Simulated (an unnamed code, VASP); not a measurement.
# H5AuC3NCl in VASP and in the unnamed code

Contents of INCAR:

```
SYSTEM = H5AuC3NCl
PREC = Accurate
ENCUT = 520
EDIFF = 1E-8
ISMEAR = -1
SIGMA = 0.02
LREAL = Auto
LASPH = .True.
NELM = 100
ALGO = Normal
ISIF = 2
LWAVE = .False.
LCHARG = .False.
GGA = PE
LEFG = .True.
NBANDS = 57
```

File KPOINTS:

```
regular mesh
0
Gamma
  6 5 3
  0 0 0
```

POSCAR

```
H5AuC3NCl
1.0
    4.4742000000      0.0000000000      0.0000000000
    0.0000000000      6.3259000000      0.0000000000
   -1.0845482195      0.0000000000     10.0372762067
H C Au N Cl
10 6 2 2 2
Direct
    0.7470382151      0.1030435674      0.6954535913
    0.2753121492      0.6030435674      0.3045464087
    0.7459342213      0.3851987047      0.6950925740
    0.2540657787      0.8851987047      0.3049074260
    0.4959142000      0.2427881552      0.4785411037
    0.5040858000      0.7427881552      0.5214588963
    0.2323064218      0.3838444589      0.5644690845
    0.7676935782      0.8838444589      0.4355309155
    0.2331344722      0.1018027540      0.5650176362
    0.7668655278      0.6018027540      0.4349823638
    0.3342835569      0.2438843930      0.9059870587
    0.6657164431      0.7438843930      0.0940129413
    0.6017164656      0.2438499395      0.6914532707
    0.3982835344      0.7438499395      0.3085467293
    0.3753169576      0.2430137034      0.5674334588
    0.6246830424      0.7430137034      0.4325665412
    0.1365679911      0.2437690785      0.0652113450
    0.8634320089      0.7437690785      0.9347886550
    0.4567514402      0.2439198428      0.8099776487
    0.5432485598      0.7439198428      0.1900223513
    0.9154691641      0.2435854025      0.2587321900
    0.0845308359      0.7435854025      0.7412678100
```

Input for the unnamed code:

```yaml
crystal:
  lattice:
    - [4.4742, 0.0, 0.0]
    - [0.0, 6.3259, 0.0]
    - [-1.0845482195, 0.0, 10.0372762067]
  atoms:
    - { symbol: H, position: [0.7470382151, 0.1030435674, 0.6954535913] }
    - { symbol: H, position: [0.2753121492, 0.6030435674, 0.3045464087] }
    - { symbol: H, position: [0.7459342213, 0.3851987047, 0.695092574] }
    - { symbol: H, position: [0.2540657787, 0.8851987047, 0.304907426] }
    - { symbol: H, position: [0.4959142, 0.2427881552, 0.4785411037] }
    - { symbol: H, position: [0.5040858, 0.7427881552, 0.5214588963] }
    - { symbol: H, position: [0.2323064218, 0.3838444589, 0.5644690845] }
    - { symbol: H, position: [0.7676935782, 0.8838444589, 0.4355309155] }
    - { symbol: H, position: [0.2331344722, 0.101802754, 0.5650176362] }
    - { symbol: H, position: [0.7668655278, 0.601802754, 0.4349823638] }
    - { symbol: C, position: [0.3342835569, 0.243884393, 0.9059870587] }
    - { symbol: C, position: [0.6657164431, 0.743884393, 0.0940129413] }
    - { symbol: C, position: [0.6017164656, 0.2438499395, 0.6914532707] }
    - { symbol: C, position: [0.3982835344, 0.7438499395, 0.3085467293] }
    - { symbol: C, position: [0.3753169576, 0.2430137034, 0.5674334588] }
    - { symbol: C, position: [0.6246830424, 0.7430137034, 0.4325665412] }
    - { symbol: Au, position: [0.1365679911, 0.2437690785, 0.065211345] }
    - { symbol: Au, position: [0.8634320089, 0.7437690785, 0.934788655] }
    - { symbol: "N", position: [0.4567514402, 0.2439198428, 0.8099776487] }
    - { symbol: "N", position: [0.5432485598, 0.7439198428, 0.1900223513] }
    - { symbol: Cl, position: [0.9154691641, 0.2435854025, 0.25873219] }
    - { symbol: Cl, position: [0.0845308359, 0.7435854025, 0.74126781] }
kpoints:
  mp_grid: { grid: [6, 5, 3] }
scf:
  occupations: { method: fermi_dirac, width: 0.02 }
hamiltonian:
  xc: pbe
  pseudopotentials: { kind: paw }
output:
  forces: true
  stress: true
  populations: true
  efg:
    quadrupole_moments_barn: { H: 0.00285783, Au: 0.547, "N": 0.02044, Cl: -0.08112 }
    contact_densities: true
```

Alike in both runs: task electric field gradients; functional PBE; k mesh 6 × 5 × 3; occupations fermi-dirac, width 0.02 eV; no spin polarisation.

|  | VASP | unnamed code |
| --- | --- | --- |
| version | VASP 6.6.1 | unnamed code |
| potentials or method | VASP PAW PBE potentials, release 64 (H, C, Au, N, Cl) | plane-wave PAW, scalar-relativistic |
| plane-wave cutoff (eV) | 520 | 420 |
| valence electrons in the cell | 80 | 96 |

```tsv
	VASP	unnamed code	unnamed code less VASP
gap on the k mesh at the Fermi level (eV)	3.65	3.63	-0.020
pressure (GPa)	1.6	1.6	-0.02
traceless stress, the component that is largest in VASP (GPa)	0.65	0.65	+0.002
rms of the force components (eV/Å)	0.348	0.342	-0.0063
size of Vzz on the site where it differs most (V/Å²)	875.0	505.7	-369.28
```

Atom by atom the forces differ by 0.083 eV/Å (rms over components). VASP's potentials hold 80 valence electrons a cell and the unnamed code's 96, so a difference there can come from the potentials and not from the codes.

Neither program's run includes spin-orbit coupling.

Time and hardware:

- unnamed code: 78 s of wall time on 1 thread (processor not recorded), started by `dft run input.yaml --threads 1 --pin off --max-ram 3072MiB --backend cpu --events-out ev --progress --plain --runs-dir out`.

Each time is that of a single run on a shared host, so it is rough. A time includes anything else that the run computed. The unnamed code was a development build.
